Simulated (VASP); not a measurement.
A run of VASP 6.6.1:

INCAR

```
SYSTEM = ZnCu2SnS4
PREC     = Accurate       ! precision mode
ENCUT    = 520            ! plane-wave cutoff, eV
EDIFF    = 1E-6           ! SCF threshold, eV
ISMEAR   = -1             ! smearing method
SIGMA    = 0.05           ! smearing width, eV
LREAL    = .FALSE.        ! projectors in reciprocal space
LASPH    = .TRUE.         ! aspherical terms in the spheres
NELM     = 100            ! most SCF steps
ALGO     = Normal         ! electronic algorithm
ISIF     = 2              ! what is computed and relaxed
LWAVE    = .FALSE.        ! write WAVECAR
LCHARG   = .TRUE.         ! write CHGCAR
GGA      = PS             ! functional
IVDW     = 13             ! dispersion correction
LELF     = .TRUE.         ! ELF
LVHAR    = .TRUE.       
NBANDS   = 46             ! bands
```

File KPOINTS:

```
regular mesh
0
G
  7 7 7
  0 0 0
```

The input POSCAR:

```
ZnCu2SnS4
1.0
   -2.6701839800      2.6701839800      5.3392089091
    2.6701839800     -2.6701839800      5.3392089091
    2.6701839800      2.6701839800     -5.3392089091
Sn Zn Cu S
1 1 2 4
Direct
    0.5000000000      0.5000000000      0.0000000000
    0.2500000000      0.7500000000      0.5000000000
    0.7500000000      0.2500000000      0.5000000000
    0.0000000000      0.0000000000      0.0000000000
    0.6386451212      0.6298776425      0.5288311649
    0.8901860437      0.3613548788     -0.0087674787
    0.1010464775      0.1098139563      0.4711688351
    0.3701223575      0.8989535225      1.0087674787
```

Potentials or basis: VASP PAW PBE potentials, release 64 (Sn_d, Zn, Cu, S).

Command:

```sh
$ cat potpaw_PBE.64/Sn_d/POTCAR potpaw_PBE.64/Zn/POTCAR potpaw_PBE.64/Cu/POTCAR potpaw_PBE.64/S/POTCAR > POTCAR
$ mpirun -np 1 vasp_std > vasp.out
```

Hardware: 1 thread of Intel Xeon 8259CL, on a shared host.

Question: How long does it take, and how much memory?

Answer: Wall time 20 min on 1 thread of Intel Xeon 8259CL, with other jobs on the host, peak memory 0.59 GiB. Counts: scf iterations 17, k points 52.
